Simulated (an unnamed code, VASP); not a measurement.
# Two plane-wave programs on Ta2N

```
Ta N
1.0
     5.23241    0.00000    0.00000
    -2.61620    4.53140    0.00000
     0.00000    0.00000    4.87680
Ta N
6 3
Direct
  0.66675 0.66675 0.75281
  0.00000 0.33325 0.75281
  0.33325 0.00000 0.75281
  0.33325 0.33325 0.24719
  0.00000 0.66675 0.24719
  0.66675 0.00000 0.24719
  0.66667 0.33333 0.50000
  0.33333 0.66667 0.50000
  0.00000 0.00000 0.00000
```

Alike in both runs: functional LDA; k mesh 6 × 6 × 4; occupations gaussian, width 0.1 eV; no spin polarisation.

The unnamed code relaxed the structure, and its values are those at the end. VASP's run is a single point on that final structure, the one shown.

```csv
,VASP,unnamed code
version,VASP 6.6.1,unnamed code
potentials or method,"VASP PAW LDA potentials, release 64 (Ta_sv_GW, N)","scalar-relativistic, plane waves, PAW"
plane-wave cutoff (eV),700,420
valence electrons in the cell,93,93
```

|  | VASP | unnamed code | unnamed code less VASP |
| --- | --- | --- | --- |
| gap on the k mesh at the Fermi level (eV) | none | none | - |
| pressure (GPa) | 0.8 | -0.1 | -0.90 |
| rms of the force components (eV/Å) | 0.011 | 0.010 | -0.0015 |

The unnamed code warns that its potentials were made for another functional, while VASP's fit it. LDA's correlation is that of Perdew and Zunger in VASP and of Perdew and Wang (1992) in the unnamed code. A gap of «none» marks a metal or a gap that the smearing closes.

Neither program's run includes spin-orbit coupling.

Time and hardware:

- unnamed code: 8 s of wall time on 8 threads of an Intel Xeon Platinum 8259CL (Skylake/Cascade Lake), started by `dft run input.yaml --threads 8 --pin off --max-ram 24576MiB --backend cpu --events-out ev --progress --plain --runs-dir out`.

Each time is that of a single run on a host shared with other jobs, which can slow it. The unnamed code's time covers its whole relaxation, of 5 steps. The unnamed code was a development build. These times show the scale of the cost.
